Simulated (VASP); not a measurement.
Write the native input for VASP 6.6.1 that does the following.

| Quantity | Value |
| --- | --- |
| Task | single point |
| Functional | PBE |
| Dispersion | D3(BJ) |
| Potentials or basis | VASP PAW PBE potentials, release 64 (Mo_sv, Se) |
| Cutoff | 400 eV |
| k mesh | 15 × 15 × 1 |
| Occupations | gaussian, width 0.1 eV |
| Spin | no spin polarisation |
| Dipole correction | yes |
| Further INCAR settings | ALGO = Normal; EDIFF = 1e-06; NBANDS = 20; NELMDL = -8 |

The structure of MoSe2 lies in POSCAR:

```
MoSe2
1.0
    3.3420000000      0.0000000000      0.0000000000
   -1.6710000000      2.8942568995      0.0000000000
    0.0000000000      0.0000000000     32.0000000000
Mo Se
1 2
Direct
    0.0000000000      0.0000000000      0.5000000000
    0.3333333333      0.6666666667      0.5519062500
    0.6666666667      0.3333333333      0.4480937500
```

One way to write it, as run:

INCAR

```
PREC = Accurate
ENCUT = 400
EDIFF = 1E-6
ISMEAR = 0
SIGMA = 0.1
LREAL = F
LASPH = T
NELM = 120
ALGO = Normal
ISIF = 2
LWAVE = F
LCHARG = F
LDIPOL = T
IDIPOL = 3
DIPOL = 0.5 0.5 0.500
GGA = PE
IVDW = 12
NBANDS = 20
GGA_COMPAT = F
NELMDL = -8
```

KPOINTS

```
Automatic mesh
0
Gamma
  15 15 1
```

Potentials or basis: VASP PAW PBE potentials, release 64 (Mo_sv, Se).

Run with:

```console
$ cat potpaw_PBE.64/Mo_sv/POTCAR potpaw_PBE.64/Se/POTCAR > POTCAR
$ mpirun -np 1 vasp_std > vasp.out
```

Results of the run:

| Quantity | Value |
| --- | --- |
| Largest force | 0.359 eV/Å |
| Band gap on the k mesh | zero (bands 13 and 14 overlap by 0.30 eV) |
| Dispersion energy per atom | -0.337 eV |

It took 3 min on 1 thread of Intel Xeon 8481C (shared host), peak memory 0.39 GiB.
